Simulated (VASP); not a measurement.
Wanted: the native input for a VASP 6.6.1 run.

* Task: single point
* Functional: PBE
* Dispersion: D3(BJ)
* Potentials or basis: VASP PAW PBE potentials, release 64 (Hf_pv, S, Se)
* Cutoff: 400 eV
* k mesh: 9 × 9 × 1
* Occupations: gaussian, width 0.02 eV
* Spin: no spin polarisation
* Dipole correction: yes
* Further INCAR settings: ALGO = Normal; EDIFF = 1e-06; NBANDS = 18; NELMDL = -8

The structure of HfSeS lies in POSCAR:

```
HfSeS
1.0
    3.5284466864      0.0000000000      0.0000000000
   -1.7642233432      3.0557244663      0.0000000000
    0.0000000000      0.0000000000     32.0000000000
Hf S Se
1 1 1
Direct
    0.0000000000      0.0000000000      0.5023341037
    0.3333333333      0.6666666667      0.5482246249
    0.6666666667      0.3333333333      0.4494412713
```

This cell differs from its parent crystal: biaxial strain -0.040, then relaxed in part.

These files were run (other wordings do the same):

INCAR

```
SYSTEM = HfSeS
PREC = Accurate
ENCUT = 400
EDIFF = 1E-6
ISMEAR = 0
SIGMA = 0.02
LREAL = .False.
LASPH = .True.
NELM = 120
ALGO = Normal
ISIF = 2
LWAVE = .False.
LCHARG = .False.
LDIPOL = .True.
IDIPOL = 3
DIPOL = 0.5 0.5 0.500
GGA = PE
IVDW = 12
NBANDS = 18
GGA_COMPAT = .False.
NELMDL = -8
```

KPOINTS

```
regular mesh
0
Gamma
  9 9 1
  0 0 0
```

Potentials or basis: VASP PAW PBE potentials, release 64 (Hf_pv, S, Se).

Run with:

```console
$ cat potpaw_PBE.64/Hf_pv/POTCAR potpaw_PBE.64/S/POTCAR potpaw_PBE.64/Se/POTCAR > POTCAR
$ mpirun -np 1 vasp_std > vasp.out
```

Results of the run:

| Quantity | Value |
| --- | --- |
| Largest force | 0.055 eV/Å |
| Band gap on the k mesh | 0.17 eV (least direct gap 1.36 eV) |
| Dispersion energy per atom | -0.260 eV |

Caveat: the cell differs from its parent crystal (biaxial strain -0.040, then relaxed in part); semilocal functionals underestimate gaps, and a narrow one can read as zero; spin-orbit coupling is left out, which moves the levels of the heavy elements.

Wall time 2.1 min on 1 thread of Intel Xeon 8481C (shared host), peak memory 0.34 GiB.
